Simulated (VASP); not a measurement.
# Mg32O31 (a cell with a defect) in VASP: relaxation of the atoms with PBE+D3(BJ)

Aim: the relaxation of the atoms of Mg32O31 (a cell with a defect) with PBE+D3(BJ).

Everything below comes from runs of VASP 6.6.1. Logs are shortened: lines on timing, memory, paths and dates and some standing lists are left out, and cuts for length are marked.

## Step 1: The cell of the first run

The cell holds a defect, 63 atoms: a = 8.833 Å, b = 8.833 Å, c = 8.833 Å, α = 90.00°, β = 90.00°, γ = 90.00°.

## Step 2: Relaxation of the atoms, PBE+D3(BJ)

Input file INCAR:

```
SYSTEM = Mg32O31
PREC = Accurate
ENCUT = 520
EDIFF = 1E-6
ISMEAR = 0
SIGMA = 0.05
LREAL = Auto
LASPH = .TRUE.
NELM = 80
ALGO = Normal
ISIF = 2
LWAVE = .FALSE.
LCHARG = .FALSE.
GGA = PE
IVDW = 12
IBRION = 2
NSW = 80
EDIFFG = -0.03
```

Input file KPOINTS:

```
Automatic mesh
0
G
  1 1 1
  0 0 0
```

Input file POSCAR:

```
Mg32O31
1.0
    8.8332000000      0.0000000000      0.0000000000
    0.0000000000      8.8332000000      0.0000000000
    0.0000000000      0.0000000000      8.8332000000
Mg O
32 31
Direct
    0.5000000000      0.0000000000      0.0000000000
    0.7500000000      0.2500000000      0.0000000000
    0.7500000000      0.0000000000      0.2500000000
    0.0000000000      0.0000000000      0.0000000000
    0.2500000000      0.2500000000      0.0000000000
    0.5000000000      0.5000000000      0.0000000000
    0.7500000000      0.7500000000      0.0000000000
    0.2500000000      0.0000000000      0.2500000000
    0.5000000000      0.2500000000      0.2500000000
    0.7500000000      0.5000000000      0.2500000000
    0.5000000000      0.0000000000      0.5000000000
    0.7500000000      0.2500000000      0.5000000000
    0.7500000000      0.0000000000      0.7500000000
    0.0000000000      0.5000000000      0.0000000000
    0.2500000000      0.7500000000      0.0000000000
    0.0000000000      0.2500000000      0.2500000000
    0.2500000000      0.5000000000      0.2500000000
    0.5000000000      0.7500000000      0.2500000000
    0.0000000000      0.0000000000      0.5000000000
    0.2500000000      0.2500000000      0.5000000000
    0.5000000000      0.5000000000      0.5000000000
    0.7500000000      0.7500000000      0.5000000000
    0.2500000000      0.0000000000      0.7500000000
    0.5000000000      0.2500000000      0.7500000000
    0.7500000000      0.5000000000      0.7500000000
    0.0000000000      0.7500000000      0.2500000000
    0.0000000000      0.5000000000      0.5000000000
    0.2500000000      0.7500000000      0.5000000000
    0.0000000000      0.2500000000      0.7500000000
    0.2500000000      0.5000000000      0.7500000000
    0.5000000000      0.7500000000      0.7500000000
    0.0000000000      0.7500000000      0.7500000000
    0.7500000000      0.2500000000      0.2500000000
    0.0000000000      0.5000000000      0.2500000000
    0.0000000000      0.2500000000      0.5000000000
    0.5000000000      0.5000000000      0.2500000000
    0.7500000000      0.7500000000      0.2500000000
    0.0000000000      0.0000000000      0.2500000000
    0.5000000000      0.2500000000      0.5000000000
    0.7500000000      0.5000000000      0.5000000000
    0.0000000000      0.7500000000      0.5000000000
    0.7500000000      0.2500000000      0.7500000000
    0.0000000000      0.5000000000      0.7500000000
    0.0000000000      0.2500000000      0.0000000000
    0.2500000000      0.7500000000      0.2500000000
    0.5000000000      0.0000000000      0.2500000000
    0.2500000000      0.5000000000      0.5000000000
    0.5000000000      0.7500000000      0.5000000000
    0.7500000000      0.0000000000      0.5000000000
    0.2500000000      0.2500000000      0.7500000000
    0.5000000000      0.5000000000      0.7500000000
    0.7500000000      0.7500000000      0.7500000000
    0.0000000000      0.0000000000      0.7500000000
    0.5000000000      0.2500000000      0.0000000000
    0.7500000000      0.5000000000      0.0000000000
    0.0000000000      0.7500000000      0.0000000000
    0.2500000000      0.0000000000      0.5000000000
    0.2500000000      0.7500000000      0.7500000000
    0.5000000000      0.0000000000      0.7500000000
    0.2500000000      0.5000000000      0.0000000000
    0.5000000000      0.7500000000      0.0000000000
    0.7500000000      0.0000000000      0.0000000000
    0.2500000000      0.0000000000      0.0000000000
```

Potentials or basis: VASP PAW PBE potentials, release 64 (Mg, O).

Run with:

```
$ cat potpaw_PBE.64/Mg/POTCAR potpaw_PBE.64/O/POTCAR > POTCAR
$ mpirun -np 1 vasp_gam > vasp.out
```

OUTCAR:

```text
SYSTEM = Mg32O31
   PREC = Accurate
   ENCUT = 520
   EDIFF = 1E-6
   ISMEAR = 0
   LREAL = Auto
   LASPH = .TRUE.
   NELM = 80
   ISIF = 2
   GGA = PE
   IVDW = 12
   IBRION = 2
   NSW = 80
   EDIFFG = -0.03
 IVDW          = 12

 ion  position               nearest neighbor table
   1  0.500  0.000  0.000-  46 2.21  54 2.21  59 2.21  61 2.21  62 2.21  63 2.21  13 3.12  15 3.12
                            18 3.12  23 3.12  24 3.12  31 3.12   2 3.12   3 3.12   5 3.12   7 3.12
   2  0.750  0.250  0.000-  33 2.21  42 2.21  44 2.21  54 2.21  55 2.21  62 2.21  13 3.12  14 3.12
                            16 3.12  24 3.12  25 3.12  29 3.12   1 3.12   3 3.12   4 3.12   6 3.12
   3  0.750  0.000  0.250-  33 2.21  37 2.21  38 2.21  46 2.21  49 2.21  62 2.21  12 3.12  16 3.12
                            18 3.12  19 3.12  22 3.12  26 3.12   1 3.12   2 3.12   4 3.12   7 3.12
   4  0.000  0.000  0.000-  38 2.21  44 2.21  53 2.21  56 2.21  62 2.21  63 2.21  15 3.12  16 3.12
                            23 3.12  26 3.12  29 3.12  32 3.12   2 3.12   3 3.12   5 3.12   7 3.12
   5  0.250  0.250  0.000-  44 2.21  50 2.21  54 2.21  60 2.21  63 2.21  14 3.12  16 3.12  17 3.12
                            23 3.12  24 3.12  29 3.12  30 3.12   1 3.12   4 3.12   6 3.12   8 3.12
   6  0.500  0.500  0.000-  36 2.21  51 2.21  54 2.21  55 2.21  60 2.21  61 2.21  17 3.12  18 3.12
                            24 3.12  25 3.12  30 3.12  31 3.12   2 3.12   5 3.12   7 3.12   9 3.12
   7  0.750  0.750  0.000-  37 2.21  52 2.21  55 2.21  56 2.21  61 2.21  62 2.21  14 3.12  18 3.12
                            25 3.12  26 3.12  31 3.12  32 3.12   1 3.12   3 3.12   4 3.12   6 3.12
   8  0.250  0.000  0.250-  38 2.21  45 2.21  46 2.21  57 2.21  63 2.21  15 3.12  16 3.12  18 3.12
                            19 3.12  20 3.12  26 3.12  28 3.12   1 3.12   4 3.12   5 3.12   9 3.12
   9  0.500  0.250  0.250-  33 2.21  36 2.21  39 2.21  46 2.21  54 2.21   8 3.12  10 3.12  11 3.12
[... 76 lines left out ...]
  62  0.750  0.000  0.000-   1 2.21   2 2.21   3 2.21   4 2.21   7 2.21  13 2.21
  63  0.250  0.000  0.000-   1 2.21   4 2.21   5 2.21   8 2.21  15 2.21  23 2.21

  LATTYP: Found a simple cubic cell.
 ALAT       =     8.8332000000

  Lattice vectors:

 A1 = (   8.8332000000,   0.0000000000,   0.0000000000)
 A2 = (   0.0000000000,   8.8332000000,   0.0000000000)
 A3 = (   0.0000000000,   0.0000000000,   8.8332000000)

Analysis of symmetry for initial positions (statically):
=====================================================================
 Subroutine PRICEL returns:
 Original cell was already a primitive cell.

 Routine SETGRP: Setting up the symmetry group for a
 simple cubic supercell.

 Subroutine GETGRP returns: Found 48 space group operations
 (whereof  6 operations were pure point group operations)
 out of a pool of 48 trial point group operations.

The static configuration has the point symmetry C_3v.
 The point group associated with its full space group is O_h .

Analysis of symmetry for dynamics (positions and initial velocities):
=====================================================================
 Subroutine PRICEL returns:
 Original cell was already a primitive cell.

 Routine SETGRP: Setting up the symmetry group for a
 simple cubic supercell.

 Subroutine GETGRP returns: Found 48 space group operations
 (whereof  6 operations were pure point group operations)
 out of a pool of 48 trial point group operations.

The dynamic configuration has the point symmetry C_3v.
 The point group associated with its full space group is O_h .

 Subroutine INISYM returns: Found 48 space group operations
 (whereof  6 operations are pure point group operations),
 and found     1 'primitive' translations

----------------------------------------------------------------------------------------

                                     Primitive cell

  volume of cell :     689.2142

  direct lattice vectors                    reciprocal lattice vectors
     8.833200000  0.000000000  0.000000000     0.113209256  0.000000000  0.000000000
     0.000000000  8.833200000  0.000000000     0.000000000  0.113209256  0.000000000
     0.000000000  0.000000000  8.833200000     0.000000000  0.000000000  0.113209256

  length of vectors
     8.833200000  8.833200000  8.833200000     0.113209256  0.113209256  0.113209256

  position of ions in fractional coordinates (direct lattice)
     0.500000000  0.000000000  0.000000000
     0.750000000  0.250000000  0.000000000
     0.750000000  0.000000000  0.250000000
     0.000000000  0.000000000  0.000000000
     0.250000000  0.250000000  0.000000000
     0.500000000  0.500000000  0.000000000
[... 55 lines left out ...]
     0.750000000  0.000000000  0.000000000
     0.250000000  0.000000000  0.000000000

  ion indices of the primitive-cell ions
   primitive index   ion index
                 1           1
                 2           2
                 3           3
                 4           4
                 5           5
                 6           6
[... 55 lines left out ...]
                62          62
                63          63

----------------------------------------------------------------------------------------

 KPOINTS: Automatic mesh

Automatic generation of k-mesh.
 Grid dimensions read from file:
 generate k-points for:    1    1    1

 Generating k-lattice:

  Cartesian coordinates                     Fractional coordinates (reciprocal lattice)
     0.113209256  0.000000000  0.000000000     1.000000000  0.000000000  0.000000000
     0.000000000  0.113209256  0.000000000     0.000000000  1.000000000  0.000000000
     0.000000000  0.000000000  0.113209256     0.000000000  0.000000000  1.000000000

  Length of vectors
     0.113209256  0.113209256  0.113209256

  Shift w.r.t. Gamma in fractional coordinates (k-lattice)
     0.000000000  0.000000000  0.000000000

 Subroutine IBZKPT returns following result:
 ===========================================

 Found      1 irreducible k-points:

 Following reciprocal coordinates:
            Coordinates               Weight
  0.000000  0.000000  0.000000      1.000000
   k-points           NKPTS =      1   k-points in BZ     NKDIM =      1   number of bands    NBANDS=    157
   number of dos      NEDOS =    301   number of ions     NIONS =     63
   total plane-waves  NPLWV = 343000
   dimension x,y,z NGX =    70 NGY =   70 NGZ =   70
   dimension x,y,z NGXF=   140 NGYF=  140 NGZF=  140
   ions per type =              32  31
   NGX,Y,Z   is equivalent  to a cutoff of  13.17, 13.17, 13.17 a.u.
   NGXF,Y,Z  is equivalent  to a cutoff of  26.35, 26.35, 26.35 a.u.
 SYSTEM =  Mg32O31
   PREC   = accura    normal or accurate (medium, high low for compatibility)
   ISTART =      0    job   : 0-new  1-cont  2-samecut
   ICHARG =      2    charge: 1-file 2-atom 10-const
   ISPIN  =      1    spin polarized calculation?
   LNONCOLLINEAR =      F non collinear calculations
   LSORBIT =      F    spin-orbit coupling
   LASPH  =      T    aspherical Exc in radial PAW
   ENCUT  =  520.0 eV  38.22 Ry    6.18 a.u.  16.42 16.42 16.42*2*pi/ulx,y,z
   NELM   =     80;   NELMIN=  2; NELMDL= -5     # of ELM steps
   EDIFF  = 0.1E-05   stopping-criterion for ELM
   LREAL  =      T    real-space projection
   EDIFFG = -.3E-01   stopping-criterion for IOM
   NSW    =     80    number of steps for IOM
   IBRION =      2    ionic relax: 0-MD 1-quasi-New 2-CG
   NFREE  =      1    steps in history (QN), initial steepest desc. (CG)
   ISIF   =      2    stress and relaxation
   ISYM   =      2    0-nonsym 1-usesym 2-fastsym
   POTIM  = 0.5000    time-step for ionic-motion
   TEBEG  =    0.0;   TEEND  =   0.0 temperature during run
   PSTRESS=    0.0 pullay stress
   NELECT =     250.0000    total number of electrons
   NUPDOWN=      -1.0000    fix difference up-down
   EMIN   =  10.00;   EMAX   =-10.00  energy-range for DOS
   EFERMI =   0.00;   METHOD = LEGACY
   ISMEAR =     0;   SIGMA  =   0.05  broadening in eV -4-tet -1-fermi 0-gaus
   EFERMI_NEDOS =   21; number of points for ismear=-14 and -15
   IALGO  =     38    algorithm
   IMIX   =      4    mixing-type and parameters
     AMIX     =   0.40;   BMIX     =  1.00
     AMIX_MAG =   1.60;   BMIX_MAG =  1.00
  volume/ion in A,a.u.               =      10.94        73.83
  Fermi-wavevector in a.u.,A,eV,Ry     =   1.167536  2.206322 18.546635  1.363139
  Thomas-Fermi vector in A             =   2.304034
   LORBIT       =      0    0 simple, 1 ext, 2 COOP (PROOUT), +10 PAW based schemes
   GGA     = PE    functional components
   LHFCALC =     F    Hartree Fock is set to
   AEXX    =    0.0000 exact exchange contribution
   IVDW    =    12    specifies the selected vdW correction
   LEPSILON=     F    determine dielectric tensor
   LRPA    =     F    only Hartree local field effects (RPA)
 conjugate gradient relaxation of ions
 non-spin polarized calculation
 Gauss-broadening in eV      SIGMA  =   0.05
  energy-cutoff  :      520.00
  volume of cell :      689.21
 maximum number of plane-waves:      9307
 NGX is ok and might be reduce to    70

--------------------------------------- Ionic step        1  -------------------------------------------

 number of electron     250.0000149 magnetization

 Free energy of the ion-electron system (eV)
  ---------------------------------------------------
  ext. energy  EPLUGINS =         0.00000000
  ---------------------------------------------------
  free energy    TOTEN  =      -366.15057737 eV

  energy without entropy =     -366.15057737  energy(sigma->0) =     -366.15057737

------------------------ aborting loop because EDIFF is reached ----------------------------------------

 Edisp (eV)  -15.98037

 E8    (eV) :    -6.2748
[... 496 lines left out ...]
--------------------------------------- Ionic step        6  -------------------------------------------

 number of electron     250.0000145 magnetization

 Free energy of the ion-electron system (eV)
  ---------------------------------------------------
  ext. energy  EPLUGINS =         0.00000000
  ---------------------------------------------------
  free energy    TOTEN  =      -366.32259862 eV

  energy without entropy =     -366.32259862  energy(sigma->0) =     -366.32259862

 E-fermi :   4.4652     XC(G=0): -10.3703

 val. band max:        4.1843792120   @ k =   0.0000   0.0000   0.0000
 cond. band min:       6.2673696121   @ k =   0.0000   0.0000   0.0000
 fundamental gap:      2.0829904001
 Fermi energy:         4.4651791653

 k-point     1 :       0.0000    0.0000    0.0000
  band No.  band energies     occupation
      1     -14.4579      2.00000
      2     -13.9566      2.00000
      3     -13.9566      2.00000
      4     -13.8849      2.00000
      5     -13.8849      2.00000
      6     -13.8849      2.00000
[... 129 lines left out ...]
    136       9.4607      0.00000
    137       9.4607      0.00000
 [bands above 137 left out]

------------------------ aborting loop because EDIFF is reached ----------------------------------------

 Edisp (eV)  -15.98132

 E8    (eV) :    -6.2752
[... 86 lines left out ...]
  FREE ENERGIE OF THE ION-ELECTRON SYSTEM (eV)
  ---------------------------------------------------
  free  energy   TOTEN  =      -382.3039161056 eV

  energy  without entropy=     -382.3039161056  energy(sigma->0) =     -382.30391611

 reached required accuracy - stopping structural energy minimisation
```

It took 22 min on 1 thread of Intel Xeon (Emerald Rapids), shared host; peak memory 0.77 GiB.

What came out:

* Free energy: -382.3039 eV
* Energy gained by relaxing: 2.7 meV/atom
* Ionic steps: 6
* Pressure after relaxing: -16.3 GPa
* Largest force after relaxing: 0.019 eV/Å
* Band gap on the k mesh: 2.08 eV
* Dispersion energy per atom: -0.254 eV

Forces in eV/Å, atoms in the order of the input:
```
Mg   0.011 -0.011 -0.011
Mg   0.000  0.000 -0.008
Mg   0.000 -0.008  0.000
Mg  -0.011 -0.011 -0.011
Mg   0.000  0.000  0.003
Mg   0.011  0.011 -0.011
Mg   0.000  0.000 -0.017
Mg   0.000  0.003  0.000
Mg  -0.003  0.000  0.000
Mg   0.000  0.008  0.000
Mg   0.011 -0.011  0.011
Mg   0.000  0.000  0.008
Mg   0.000 -0.017  0.000
Mg  -0.011  0.011 -0.011
Mg   0.000  0.000 -0.008
Mg   0.003  0.000  0.000
Mg   0.000 -0.003  0.000
Mg   0.008  0.000  0.000
Mg  -0.011 -0.011  0.011
Mg   0.000  0.000 -0.003
Mg   0.011  0.011  0.011
Mg   0.000  0.000  0.017
Mg   0.000 -0.008  0.000
Mg   0.008  0.000  0.000
Mg   0.000  0.017  0.000
Mg  -0.008  0.000  0.000
Mg  -0.011  0.011  0.011
Mg   0.000  0.000  0.008
Mg  -0.008  0.000  0.000
Mg   0.000  0.008  0.000
Mg   0.017  0.000  0.000
Mg  -0.017  0.000  0.000
O    0.000  0.000  0.000
O   -0.006  0.006  0.000
O   -0.006  0.000  0.006
O    0.006  0.006  0.000
O    0.000  0.000  0.000
O   -0.006 -0.006  0.000
O    0.006  0.000  0.006
O    0.000  0.012  0.012
O   -0.012  0.000  0.012
O    0.000  0.000  0.000
O   -0.012  0.012  0.000
O   -0.006  0.000 -0.006
O    0.000  0.000  0.000
O    0.006 -0.006  0.000
O    0.000  0.006  0.006
O    0.012  0.000  0.012
O    0.000 -0.012  0.012
O    0.000  0.000  0.000
O    0.012  0.012  0.000
O    0.000  0.000  0.000
O   -0.012 -0.012  0.000
O    0.006  0.000 -0.006
O    0.000  0.012 -0.012
O   -0.012  0.000 -0.012
O    0.000 -0.006  0.006
O    0.000  0.000  0.000
O    0.012 -0.012  0.000
O    0.000  0.006 -0.006
O    0.012  0.000 -0.012
O    0.000 -0.012 -0.012
O    0.000 -0.006 -0.006
```

The path:
```tsv
step	energy change (eV)	largest force (eV/Å)	pressure (GPa)
1	0.0000	0.6945	-16.80
2	-0.1119	0.3473	-16.63
3	-0.1450	0.1361	-16.42
4	-0.1626	0.0721	-16.39
5	-0.1688	0.1015	-16.35
6	-0.1730	0.0188	-16.33
```

Levels at points of the mesh, in eV from the valence-band top:
```tsv
k point	band 121	band 122	band 123	band 124	band 125	band 126	band 127	band 128	band 129	band 130
(0.00, 0.00, 0.00)	-2.54	-2.10	-2.10	-2.10	0.00	2.08	3.83	3.83	3.83	4.64
```

Caveat: the k points lie up to 0.71 Å⁻¹ apart.
